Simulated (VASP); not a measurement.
# MoSe3 (Pm-3m) in VASP: further runs, part 2 of 2

VASP 6.6.1. The steps go on from the part before.

## Step 3: Relaxation of cell and atoms, PBE

This run uses another cell than the first one, of 30.17 Å³/atom.

INCAR reads:

```
SYSTEM = MoSe3
PREC = Accurate ; ENCUT = 600
EDIFF = 1E-6 ; ISMEAR = 0
SIGMA = 0.1 ; LREAL = .False.
LASPH = .True. ; NELM = 100
ALGO = Normal ; ISIF = 3
LWAVE = .False. ; LCHARG = .False.
GGA = PE ; IBRION = 2
NSW = 100 ; EDIFFG = -0.01
```

KPOINTS reads:

```
regular mesh
0
Gamma
  10 10 10
  0 0 0
```

POSCAR reads:

```
MoSe3
1.0
    4.9415570105      0.0000000000      0.0000000000
    0.0000000000      4.9415570105      0.0000000000
    0.0000000000      0.0000000000      4.9415570105
Mo Se
1 3
Direct
    0.0000000000      0.0000000000      0.0000000000
    0.0000000000      0.5000000000      0.0000000000
    0.0000000000      0.0000000000      0.5000000000
    0.5000000000      0.0000000000      0.0000000000
```

Potentials or basis: VASP PAW PBE potentials, release 64 (Mo_sv, Se).

Run with:

```
cat potpaw_PBE.64/Mo_sv/POTCAR potpaw_PBE.64/Se/POTCAR > POTCAR
mpirun -np 1 vasp_std > vasp.out
```

OUTCAR:

```text
SYSTEM = MoSe3
   PREC = Accurate
   ENCUT = 600
   EDIFF = 1E-6
   ISMEAR = 0
   LREAL = .False.
   LASPH = .True.
   NELM = 100
   ISIF = 3
   GGA = PE
   IBRION = 2
   NSW = 100
   EDIFFG = -0.01

 ion  position               nearest neighbor table
   1  0.000  0.000  0.000-   2 2.47   3 2.47   4 2.47   3 2.47   2 2.47   4 2.47
   2  0.000  0.500  0.000-   1 2.47   1 2.47
   3  0.000  0.000  0.500-   1 2.47   1 2.47
   4  0.500  0.000  0.000-   1 2.47   1 2.47

  LATTYP: Found a simple cubic cell.
 ALAT       =     4.9415570105

  Lattice vectors:

 A1 = (   4.9415570105,   0.0000000000,   0.0000000000)
 A2 = (   0.0000000000,   4.9415570105,   0.0000000000)
 A3 = (   0.0000000000,   0.0000000000,   4.9415570105)

Analysis of symmetry for initial positions (statically):
=====================================================================
 Subroutine PRICEL returns:
 Original cell was already a primitive cell.

 Routine SETGRP: Setting up the symmetry group for a
 simple cubic supercell.

 Subroutine GETGRP returns: Found 48 space group operations
 (whereof 48 operations were pure point group operations)
 out of a pool of 48 trial point group operations.

The static configuration has the point symmetry O_h .

Analysis of symmetry for dynamics (positions and initial velocities):
=====================================================================
 Subroutine PRICEL returns:
 Original cell was already a primitive cell.

 Routine SETGRP: Setting up the symmetry group for a
 simple cubic supercell.

 Subroutine GETGRP returns: Found 48 space group operations
 (whereof 48 operations were pure point group operations)
 out of a pool of 48 trial point group operations.

The dynamic configuration has the point symmetry O_h .

 Subroutine INISYM returns: Found 48 space group operations
[... 125 lines left out ...]
   LORBIT       =      0    0 simple, 1 ext, 2 COOP (PROOUT), +10 PAW based schemes
   GGA     = PE    functional components
   LHFCALC =     F    Hartree Fock is set to
   AEXX    =    0.0000 exact exchange contribution
   IVDW    =     0    specifies the selected vdW correction
   LEPSILON=     F    determine dielectric tensor
   LRPA    =     F    only Hartree local field effects (RPA)
 conjugate gradient relaxation of ions
 non-spin polarized calculation
 Gauss-broadening in eV      SIGMA  =   0.10
  energy-cutoff  :      600.00
  volume of cell :      120.67
 maximum number of plane-waves:      4068
 NGX is ok and might be reduce to    40

--------------------------------------- Ionic step        1  -------------------------------------------

 number of electron      32.0000000 magnetization

 Free energy of the ion-electron system (eV)
  ---------------------------------------------------
  ext. energy  EPLUGINS =         0.00000000
  ---------------------------------------------------
  free energy    TOTEN  =       -20.87283161 eV

  energy without entropy =      -20.85315881  energy(sigma->0) =      -20.86299521

------------------------ aborting loop because EDIFF is reached ----------------------------------------

  FORCE on cell =-STRESS in cart. coord.  units (eV):
  Direction    XX          YY          ZZ          XY          YZ          ZX
  --------------------------------------------------------------------------------------
  -------------------------------------------------------------------------------------
  Total        0.1324352      0.1324352      0.1324352      0.0000000      0.0000000      0.0000000
  in kB        1.7584205      1.7584205      1.7584205      0.0000000      0.0000000      0.0000000
  external PRESSURE =       1.7584205 kB  Pullay stress =       0.0000000 kB
[... 63 lines left out ...]
--------------------------------------- Ionic step        3  -------------------------------------------

 number of electron      32.0000000 magnetization

 Free energy of the ion-electron system (eV)
  ---------------------------------------------------
  ext. energy  EPLUGINS =         0.00000000
  ---------------------------------------------------
  free energy    TOTEN  =       -20.87302748 eV

  energy without entropy =      -20.85326470  energy(sigma->0) =      -20.86314609

 E-fermi :   2.2890     XC(G=0):  -8.3083

 val. band max:        2.2355095507   @ k =   0.5000   0.3000   0.2000
 cond. band min:       2.2975772235   @ k =   0.2000   0.2000   0.2000
 fundamental gap:      0.0620676728
 Fermi energy:         2.2889640802

 k-point     1 :       0.0000    0.0000    0.0000
  band No.  band energies     occupation
      1     -59.7502      2.00000
      2     -33.8459      2.00000
      3     -33.8459      2.00000
      4     -33.8459      2.00000
      5     -11.4908      2.00000
      6     -10.2154      2.00000
[... 541 lines left out ...]
     19       2.8877      0.00000
     20       3.4676      0.00000

 [... further k-points ...]

------------------------ aborting loop because EDIFF is reached ----------------------------------------

  FORCE on cell =-STRESS in cart. coord.  units (eV):
  Direction    XX          YY          ZZ          XY          YZ          ZX
  --------------------------------------------------------------------------------------
  -------------------------------------------------------------------------------------
  Total       -0.0010409     -0.0010409     -0.0010409      0.0000000      0.0000000     -0.0000000
  in kB       -0.0137819     -0.0137819     -0.0137819      0.0000000      0.0000000     -0.0000000
  external PRESSURE =      -0.0137819 kB  Pullay stress =       0.0000000 kB
[... 19 lines left out ...]
  FREE ENERGIE OF THE ION-ELECTRON SYSTEM (eV)
  ---------------------------------------------------
  free  energy   TOTEN  =       -20.8730274803 eV

  energy  without entropy=      -20.8532646983  energy(sigma->0) =      -20.86314609

 reached required accuracy - stopping structural energy minimisation
```

OSZICAR:

```text
N       E                     dE             d eps       ncg     rms          rms(c)
DAV:   1     0.254088202147E+03    0.25409E+03   -0.15790E+04  2384   0.156E+03
DAV:   2    -0.776674940499E+01   -0.26185E+03   -0.25492E+03  2960   0.339E+02
DAV:   3    -0.227031778385E+02   -0.14936E+02   -0.14369E+02  2756   0.731E+01
[... 24 lines left out ...]
DAV:   3    -0.208730811660E+02    0.23048E-02   -0.42176E-03  2376   0.501E-01    0.540E-02
DAV:   4    -0.208730225131E+02    0.58653E-04   -0.43024E-04  2272   0.149E-01    0.189E-02
DAV:   5    -0.208730255457E+02   -0.30327E-05   -0.14786E-05  2636   0.268E-02    0.150E-02
DAV:   6    -0.208730275776E+02   -0.20319E-05   -0.14719E-06  1704   0.896E-03    0.148E-03
DAV:   7    -0.208730274803E+02    0.97314E-07   -0.27632E-07  1120   0.372E-03
   3 F= -.20873027E+02 E0= -.20863146E+02  d E =-.195873E-03
```

It took 1.7 min on 1 thread of Intel Xeon 6975P-C (Granite Rapids), shared host; peak memory 0.35 GiB.

What came out:

```
Free energy                           : -20.8730 eV
Relaxed volume                        : 30.25 Å³/atom
Relaxed cell                          : a = 4.946 Å, b = 4.946 Å, c = 4.946 Å, α = 90.00°, β = 90.00°, γ = 90.00°
Space group after relaxing (to 0.1 Å) : Pm-3m (No. 221)
Energy gained by relaxing             : 0.0 meV/atom
Ionic steps                           : 3
Pressure after relaxing               : 0.0 GPa
Band gap on the k mesh                : zero (bands 16 and 17 overlap by 1.28 eV)
```

Step by step:
```
step  energy change (eV)  largest force (eV/Å)  pressure (GPa)  volume (Å³)
   1              0.0000                0.0000            0.18       120.67
   2             -0.0001                0.0000           -0.14       121.25
   3             -0.0002                0.0000            0.00       121.01
```

Final structure:
```
Mo Se
1.0
     4.94621    0.00000    0.00000
     0.00000    4.94621    0.00000
     0.00000    0.00000    4.94621
Mo Se
1 3
Cartesian
  0.0000 0.0000 0.0000
  0.0000 2.4731 0.0000
  0.0000 0.0000 2.4731
  2.4731 0.0000 0.0000
```

Levels at points of the mesh, in eV from the Fermi level:
```tsv
k point	band 12	band 13	band 14	band 15	band 16	band 17	band 18	band 19	band 20
(0.00, 0.00, 0.00)	-1.58	-1.58	-0.95	-0.95	-0.95	-0.24	-0.24	-0.24	0.18
(0.50, 0.00, 0.00)	-3.24	-2.25	-1.56	-1.36	-0.48	-0.48	0.20	1.17	1.17
(0.50, 0.50, 0.00)	-3.20	-2.67	-1.78	-1.78	0.53	1.04	1.06	1.19	1.19
(0.50, 0.50, 0.50)	-4.51	-4.51	0.55	0.55	0.55	1.10	1.10	1.10	4.37
```

The gap in the log of VASP goes by the Fermi energy; the results here count the filled bands.